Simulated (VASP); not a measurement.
Runs of VASP 6.6.1 on Pb. The structure is that of space group I4/mmm (No. 139), or close to it. The cells are those of the table. 

```tsv
cell	further INCAR settings	gap on the mesh (eV)	pressure (GPa)
a = 3.473 Å, angles 103.5, 103.5, 122.2°, 1 atom	ALGO = Fast; EDIFF = 1e-07; NBANDS = 13	none	-1.0
a = 3.434 Å, angles 107.3, 107.3, 113.9°, 1 atom	ALGO = Fast; EDIFF = 1e-06; NBANDS = 13	none	-1.6
a = 3.557 Å, angles 100.0, 100.0, 130.6°, 1 atom	ALGO = Fast; EDIFF = 1e-06; NBANDS = 13	none	(a)
a = 3.514 Å, angles 101.5, 101.5, 126.9°, 1 atom	ALGO = Fast; EDIFF = 1e-06; NBANDS = 13	none	0.4
a = 3.436 Å, angles 112.1, 112.1, 104.2°, 1 atom	ALGO = Fast; EDIFF = 1e-06; NBANDS = 13	none	-1.5
a = 3.448 Å, angles 105.4, 105.4, 118.0°, 1 atom	ALGO = Fast; EDIFF = 1e-06; NBANDS = 13	none	-1.5
a = 3.455 Å, angles 114.7, 114.7, 99.4°, 1 atom	ALGO = Fast; EDIFF = 1e-06; NBANDS = 13	none	-1.5
a = 3.484 Å, angles 117.3, 117.3, 94.8°, 1 atom	ALGO = Fast; EDIFF = 1e-07; NBANDS = 13	none	-1.5
```

Alike in all rows: task single point; level PBEsol; potentials or basis VASP PAW PBE potentials, release 64 (Pb_d); no spin polarisation; k mesh 18 × 18 × 18; cutoff (eV) 520; smearing gaussian 0.15 eV.

Question: Estimate the missing entries.

Answer: (a) 2.4.

Caveats: the PAW data sets were made with another functional, which shifts forces and pressure a little; spin-orbit coupling is left out, which moves the levels of the heavy elements; the stress differs along the axes, from -2 to 12 GPa (at least some runs); the stress differs along the axes, from -2 to 5 GPa (at least some runs).

A k mesh can miss the band edges, and the runs leave out spin-orbit coupling on Pb.

A gap of «none» marks levels without a gap at the run's occupations.

Cost: 8 timed runs behind this (PBEsol single point) took 80 to 94 s of wall time each (median 83 s), on one MPI rank of Intel Xeon 6975P-C (Granite Rapids). Launch command: `mpirun -np 1 vasp_std > vasp.out`. The hosts were shared, so the times are rough.
